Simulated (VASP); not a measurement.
# IrRh4 (I4/m) in VASP: a series of runs

IrRh4 is run at these levels: PBE; tasks: single point.

Everything below comes from runs of VASP 6.6.1. Logs are shortened: lines on timing, memory, paths and dates and some standing lists are left out, and cuts for length are marked.

## Step 1: The cell of the first run

Symmetry: I4/m, No. 87, tetragonal system. The conventional cell has a = 6.005 Å, b = 6.005 Å, c = 3.798 Å, α = 90.00°, β = 90.00°, γ = 90.00°. Ir (site symmetry 4/m) has 12 Rh at 2.69 Å within 3.5 Å. Within 3.5 Å of Rh (site symmetry m) lie 9 Rh at 2.69 Å and 3 Ir at 2.69 Å.

## Step 2: Single point, PBE

File INCAR:

```
ALGO = Fast ; EDIFF = 1E-7
ENCUT = 520 ; GGA = PE
ISIF = 2 ; ISMEAR = 0
LASPH = T ; LCHARG = F
LREAL = F ; LWAVE = F
NBANDS = 42 ; NELM = 60
PREC = Accurate ; SIGMA = 0.1
```

File KPOINTS:

```
k-points
0
Gamma
  6 6 6
```

File POSCAR:

```
IrRh4
1.0
   -3.0024367300      3.0024367300      1.8989077200
    3.0024367300     -3.0024367300      1.8989077200
    3.0024367300      3.0024367300     -1.8989077200
Ir Rh
1 4
Direct
    0.0000000000      0.0000000000      0.0000000000
    0.8000000000      0.6000000000      0.4000000000
    0.2000000000      0.4000000000      0.6000000000
    0.4000000000      0.8000000000      0.2000000000
    0.6000000000      0.2000000000      0.8000000000
```

Potentials or basis: VASP PAW PBE potentials, release 64 (Ir, Rh_pv).

On the command line:

```console
$ cat potpaw_PBE.64/Ir/POTCAR potpaw_PBE.64/Rh_pv/POTCAR > POTCAR
$ mpirun -np 1 vasp_std > vasp.out
```

OUTCAR:

```text
EDIFF = 1E-7
   ENCUT = 520
   GGA = PE
   ISIF = 2
   ISMEAR = 0
   LASPH = T
   LREAL = F
   NELM = 60
   PREC = Accurate

 ion  position               nearest neighbor table
   1  0.000  0.000  0.000-   3 2.69   2 2.69   5 2.69   4 2.69   3 2.69   4 2.69   2 2.69   2 2.69
                             5 2.69   3 2.69   4 2.69   5 2.69
   2  0.800  0.600  0.400-   4 2.69   1 2.69   5 2.69   3 2.69   3 2.69   3 2.69   1 2.69   5 2.69
                             1 2.69   4 2.69   5 2.69   4 2.69
   3  0.200  0.400  0.600-   5 2.69   1 2.69   4 2.69   2 2.69   2 2.69   2 2.69   1 2.69   1 2.69
                             4 2.69   5 2.69   4 2.69   5 2.69
   4  0.400  0.800  0.200-   2 2.69   5 2.69   3 2.69   1 2.69   3 2.69   1 2.69   2 2.69   5 2.69
                             1 2.69   3 2.69   2 2.69   5 2.69
   5  0.600  0.200  0.800-   3 2.69   4 2.69   2 2.69   1 2.69   1 2.69   2 2.69   4 2.69   3 2.69
                             1 2.69   2 2.69   3 2.69   4 2.69

  LATTYP: Found a body centered tetragonal cell.
 ALAT       =     6.0048734600
 C/A-ratio  =     0.6324555322

  Lattice vectors:

 A1 = (  -3.0024367300,   3.0024367300,   1.8989077200)
 A2 = (   3.0024367300,  -3.0024367300,   1.8989077200)
 A3 = (   3.0024367300,   3.0024367300,  -1.8989077200)

Analysis of symmetry for initial positions (statically):
=====================================================================
 Subroutine PRICEL returns:
 Original cell was already a primitive cell.

 Routine SETGRP: Setting up the symmetry group for a
 body centered tetragonal supercell.

 Subroutine GETGRP returns: Found  8 space group operations
 (whereof  8 operations were pure point group operations)
 out of a pool of 16 trial point group operations.

The static configuration has the point symmetry C_4h.

Analysis of symmetry for dynamics (positions and initial velocities):
=====================================================================
 Subroutine PRICEL returns:
 Original cell was already a primitive cell.

 Routine SETGRP: Setting up the symmetry group for a
 body centered tetragonal supercell.

 Subroutine GETGRP returns: Found  8 space group operations
 (whereof  8 operations were pure point group operations)
 out of a pool of 16 trial point group operations.

The dynamic configuration has the point symmetry C_4h.

 Subroutine INISYM returns: Found  8 space group operations
 (whereof  8 operations are pure point group operations),
 and found     1 'primitive' translations

----------------------------------------------------------------------------------------

                                     Primitive cell

  volume of cell :      68.4718

  direct lattice vectors                    reciprocal lattice vectors
    -3.002436730  3.002436730  1.898907720     0.000000000  0.166531403  0.263309267
     3.002436730 -3.002436730  1.898907720     0.166531403  0.000000000  0.263309267
     3.002436730  3.002436730 -1.898907720     0.166531403  0.166531403  0.000000000

  length of vectors
     4.651354982  4.651354982  4.651354982     0.311551726  0.311551726  0.235510968

  position of ions in fractional coordinates (direct lattice)
     0.000000000  0.000000000  0.000000000
     0.800000000  0.600000000  0.400000000
     0.200000000  0.400000000  0.600000000
     0.400000000  0.800000000  0.200000000
     0.600000000  0.200000000  0.800000000

  ion indices of the primitive-cell ions
   primitive index   ion index
                 1           1
                 2           2
                 3           3
                 4           4
                 5           5

----------------------------------------------------------------------------------------

 KPOINTS: k-points

Automatic generation of k-mesh.
 Grid dimensions read from file:
 generate k-points for:    6    6    6

 Generating k-lattice:

  Cartesian coordinates                     Fractional coordinates (reciprocal lattice)
     0.000000000  0.027755234  0.043884878     0.166666667  0.000000000  0.000000000
     0.027755234  0.000000000  0.043884878     0.000000000  0.166666667  0.000000000
     0.027755234  0.027755234  0.000000000     0.000000000  0.000000000  0.166666667

  Length of vectors
     0.051925288  0.051925288  0.039251828

  Shift w.r.t. Gamma in fractional coordinates (k-lattice)
     0.000000000  0.000000000  0.000000000

 Subroutine IBZKPT returns following result:
 ===========================================

 Found     36 irreducible k-points:

 Following reciprocal coordinates:
            Coordinates               Weight
  0.000000  0.000000  0.000000      1.000000
  0.166667  0.000000  0.000000      8.000000
  0.333333  0.000000 -0.000000      8.000000
  0.500000  0.000000 -0.000000      4.000000
  0.166667  0.166667 -0.000000      8.000000
  0.333333  0.166667 -0.000000      8.000000
[... 16 lines left out ...]
 -0.333333  0.333333 -0.166667      4.000000
 -0.166667  0.333333  0.166667      8.000000
 [... further k-points ...]
   k-points           NKPTS =     36   k-points in BZ     NKDIM =     36   number of bands    NBANDS=     42
   number of dos      NEDOS =    301   number of ions     NIONS =      5
   total plane-waves  NPLWV =  46656
   dimension x,y,z NGX =    36 NGY =   36 NGZ =   36
   dimension x,y,z NGXF=    72 NGYF=   72 NGZF=   72
   ions per type =               1   4
   NGX,Y,Z   is equivalent  to a cutoff of  12.87, 12.87, 12.87 a.u.
   NGXF,Y,Z  is equivalent  to a cutoff of  25.73, 25.73, 25.73 a.u.
 SYSTEM =  unknown system
   PREC   = accura    normal or accurate (medium, high low for compatibility)
   ISTART =      0    job   : 0-new  1-cont  2-samecut
   ICHARG =      2    charge: 1-file 2-atom 10-const
   ISPIN  =      1    spin polarized calculation?
   LNONCOLLINEAR =      F non collinear calculations
   LSORBIT =      F    spin-orbit coupling
   LASPH  =      T    aspherical Exc in radial PAW
   ENCUT  =  520.0 eV  38.22 Ry    6.18 a.u.   8.65  8.65  8.65*2*pi/ulx,y,z
   NELM   =     60;   NELMIN=  2; NELMDL= -5     # of ELM steps
   EDIFF  = 0.1E-06   stopping-criterion for ELM
   LREAL  =      F    real-space projection
   EDIFFG = 0.1E-05   stopping-criterion for IOM
   NSW    =      0    number of steps for IOM
   IBRION =     -1    ionic relax: 0-MD 1-quasi-New 2-CG
   NFREE  =      0    steps in history (QN), initial steepest desc. (CG)
   ISIF   =      2    stress and relaxation
   ISYM   =      2    0-nonsym 1-usesym 2-fastsym
   POTIM  = 0.5000    time-step for ionic-motion
   TEBEG  =    0.0;   TEEND  =   0.0 temperature during run
   PSTRESS=    0.0 pullay stress
   NELECT =      69.0000    total number of electrons
   NUPDOWN=      -1.0000    fix difference up-down
   EMIN   =  10.00;   EMAX   =-10.00  energy-range for DOS
   EFERMI =   0.00;   METHOD = LEGACY
   ISMEAR =     0;   SIGMA  =   0.10  broadening in eV -4-tet -1-fermi 0-gaus
   EFERMI_NEDOS =   21; number of points for ismear=-14 and -15
   IALGO  =     68    algorithm
   IMIX   =      4    mixing-type and parameters
     AMIX     =   0.40;   BMIX     =  1.00
     AMIX_MAG =   1.60;   BMIX_MAG =  1.00
  volume/ion in A,a.u.               =      13.69        92.41
  Fermi-wavevector in a.u.,A,eV,Ry     =   1.641298  3.101603 36.652161  2.693858
  Thomas-Fermi vector in A             =   2.731792
   LORBIT       =      0    0 simple, 1 ext, 2 COOP (PROOUT), +10 PAW based schemes
   GGA     = PE    functional components
   LHFCALC =     F    Hartree Fock is set to
   AEXX    =    0.0000 exact exchange contribution
   IVDW    =     0    specifies the selected vdW correction
   LEPSILON=     F    determine dielectric tensor
   LRPA    =     F    only Hartree local field effects (RPA)
 non-spin polarized calculation
 RMM-DIIS sequential band-by-band and
 Gauss-broadening in eV      SIGMA  =   0.10
  energy-cutoff  :      520.00
  volume of cell :       68.47
 maximum number of plane-waves:      1854
 NGX is ok and might be reduce to    36

 number of electron      69.0000007 magnetization

 Free energy of the ion-electron system (eV)
  ---------------------------------------------------
  ext. energy  EPLUGINS =         0.00000000
  ---------------------------------------------------
  free energy    TOTEN  =       -37.92285994 eV

  energy without entropy =      -37.89271864  energy(sigma->0) =      -37.90778929

 E-fermi :  11.7470     XC(G=0): -14.0879

 val. band max:       11.7304228566   @ k =  -0.3333  -0.3333   0.1667
 cond. band min:      11.7566774935   @ k =  -0.3333   0.5000   0.3333
 fundamental gap:      0.0262546369
 Fermi energy:        11.7470331434

 k-point     1 :       0.0000    0.0000    0.0000
  band No.  band energies     occupation
      1     -35.2686      2.00000
      2     -35.2633      2.00000
      3     -35.1306      2.00000
      4     -35.1306      2.00000
      5     -35.1067      2.00000
      6     -35.1067      2.00000
[... 34 lines left out ...]
     41      17.3664      0.00000
     42      18.1448      0.00000

 k-point     2 :       0.1667    0.0000    0.0000
  band No.  band energies     occupation
      1     -35.2947      2.00000
      2     -35.2646      2.00000
      3     -35.1995      2.00000
      4     -35.1762      2.00000
      5     -35.1125      2.00000
      6     -35.0228      2.00000
[... 34 lines left out ...]
     41      18.8438      0.00000
     42      19.2460      0.00000

 k-point     3 :       0.3333    0.0000   -0.0000
  band No.  band energies     occupation
      1     -35.3358      2.00000
      2     -35.2777      2.00000
      3     -35.2305      2.00000
      4     -35.1478      2.00000
      5     -35.1180      2.00000
      6     -34.9739      2.00000
[... 34 lines left out ...]
     41      16.1572      0.00000
     42      18.1463      0.00000

 k-point     4 :       0.5000    0.0000   -0.0000
  band No.  band energies     occupation
      1     -35.3538      2.00000
      2     -35.2865      2.00000
      3     -35.2069      2.00000
      4     -35.1233      2.00000
      5     -35.0951      2.00000
      6     -35.0879      2.00000
[... 844 lines left out ...]
     41      18.5349      0.00000
     42      19.2603      0.00000

 k-point    23 :      -0.3333    0.3333   -0.1667
  band No.  band energies     occupation
      1     -35.2970      2.00000
      2     -35.2486      2.00000
      3     -35.1894      2.00000
      4     -35.1462      2.00000
      5     -35.0687      2.00000
      6     -35.0460      2.00000
[... 34 lines left out ...]
     41      16.7675      0.00000
     42      18.9696      0.00000

 k-point    24 :      -0.1667    0.3333    0.1667
  band No.  band energies     occupation
      1     -35.3023      2.00000
      2     -35.2423      2.00000
      3     -35.2062      2.00000
      4     -35.1913      2.00000
      5     -35.0747      2.00000
      6     -34.9990      2.00000
[... 34 lines left out ...]
     41      17.0663      0.00000
     42      18.5158      0.00000

 [... further k-points ...]

------------------------ aborting loop because EDIFF is reached ----------------------------------------

  FORCE on cell =-STRESS in cart. coord.  units (eV):
  Direction    XX          YY          ZZ          XY          YZ          ZX
  --------------------------------------------------------------------------------------
  -------------------------------------------------------------------------------------
  Total        3.9489923      3.9489923      3.8783527      0.0000000      0.0000000     -0.0000000
  in kB       92.4028327     92.4028327     90.7499307      0.0000004      0.0000000     -0.0000000
  external PRESSURE =      91.8518654 kB  Pullay stress =       0.0000000 kB

 VOLUME and BASIS-vectors are now :
 -----------------------------------------------------------------------------
  energy-cutoff  :      520.00
  volume of cell :       68.47
      direct lattice vectors                 reciprocal lattice vectors
    -3.002436730  3.002436730  1.898907720     0.000000000  0.166531403  0.263309267
     3.002436730 -3.002436730  1.898907720     0.166531403  0.000000000  0.263309267
     3.002436730  3.002436730 -1.898907720     0.166531403  0.166531403  0.000000000

 POSITION                                       TOTAL-FORCE (eV/Angst)
 -----------------------------------------------------------------------------------
      0.00000      0.00000      0.00000         0.000000      0.000000     -0.000000
      0.60049      1.80146      1.89891         0.106933     -0.061762     -0.000000
      2.40195      1.20097      0.00000        -0.106933      0.061762      0.000000
      1.80146     -0.60049      1.89891        -0.061762     -0.106933     -0.000000
      1.20097      3.60292      0.00000         0.061762      0.106933      0.000000
 -----------------------------------------------------------------------------------
    total drift:                               -0.000000      0.000000      0.000000

  FREE ENERGIE OF THE ION-ELECTRON SYSTEM (eV)
  ---------------------------------------------------
  free  energy   TOTEN  =       -37.9228599437 eV

  energy  without entropy=      -37.8927186413  energy(sigma->0) =      -37.90778929
```

Wall time 8.2 min (1 thread of Intel Xeon 8259CL, shared host); peak memory 0.23 GiB.

What came out:

```
Free energy            : -37.9229 eV
Pressure               : 9.2 GPa
Largest force          : 0.123 eV/Å
Band gap on the k mesh : zero (an odd number of electrons rules out a gap without spin polarisation)
```

Forces in eV/Å, atoms in the order of the input:
```
Ir   0.000  0.000  0.000
Rh   0.107 -0.062  0.000
Rh  -0.107  0.062  0.000
Rh  -0.062 -0.107  0.000
Rh   0.062  0.107  0.000
```

Stress tensor (GPa, compression positive):
```
9.24 0.00 0.00
0.00 9.24 0.00
0.00 0.00 9.07
```

Caveat: the cell stands under pressure; spin-orbit coupling is left out, which moves the levels of the heavy elements.

## Step 3: Single point, PBE

This run uses another cell than the first one, of 14.12 Å³/atom.

File INCAR:

```
SYSTEM = IrRh4
PREC = Accurate
ENCUT = 520
EDIFF = 1E-6
ISMEAR = 0
SIGMA = 0.1
LREAL = .False.
LASPH = .True.
NELM = 100
ALGO = Fast
ISIF = 2
LWAVE = .False.
LCHARG = .False.
GGA = PE
NBANDS = 42
```

File KPOINTS:

```
Automatic mesh
0
Gamma
  6 6 6
  0 0 0
```

File POSCAR:

```
IrRh4
1.0
   -3.0336385851      3.0336385851      1.9174809860
    3.0336385851     -3.0336385851      1.9174809860
    3.0336385851      3.0336385851     -1.9174809860
Ir Rh
1 4
Direct
    0.0000000000      0.0000000000      0.0000000000
    0.7993183438      0.6013261764      0.4006445202
    0.2006816562      0.3986738236      0.5993554798
    0.3986738236      0.7993183438      0.1979921675
    0.6013261764      0.2006816562      0.8020078325
```

Potentials or basis: VASP PAW PBE potentials, release 64 (Ir, Rh_pv).

On the command line:

```console
$ cat potpaw_PBE.64/Ir/POTCAR potpaw_PBE.64/Rh_pv/POTCAR > POTCAR
$ mpirun -np 1 vasp_std > vasp.out
```

Wall time 6.7 min (1 thread of Intel Xeon 8259CL, shared host); peak memory 0.23 GiB.

The run converged. Its results:

```
Free energy            : -37.9860 eV
Pressure               : 0.1 GPa
Largest force          : 0.005 eV/Å
Band gap on the k mesh : zero (an odd number of electrons rules out a gap without spin polarisation)
```

Forces in eV/Å, atoms in the order of the input:
```
Ir   0.000  0.000  0.000
Rh   0.000 -0.005  0.000
Rh   0.000  0.005  0.000
Rh  -0.005  0.000  0.000
Rh   0.005  0.000  0.000
```

Levels at points of the mesh, in eV from the Fermi level:
```
           k point  band 30  band 31  band 32  band 33  band 34  band 35  band 36  band 37  band 38  band 39
(0.00, 0.00, 0.00)    -1.01    -1.01    -1.00    -0.87    -0.81     0.24     0.33     0.55     0.55     5.19
(0.50, 0.00, 0.00)    -1.61    -1.58    -0.91    -0.75    -0.11     0.15     0.48     0.62     0.64     0.99
(0.50, 0.50, 0.00)    -1.57    -1.18    -1.06    -0.22    -0.07     0.30     0.58     0.60     1.06     1.06
(0.50, 0.50, 0.50)    -0.75    -0.73    -0.73    -0.72    -0.54     0.61     0.98     0.98     1.06     1.06
```

Caveat: spin-orbit coupling is left out, which moves the levels of the heavy elements.

The gap in the log of VASP goes by the Fermi energy; the results here count the filled bands.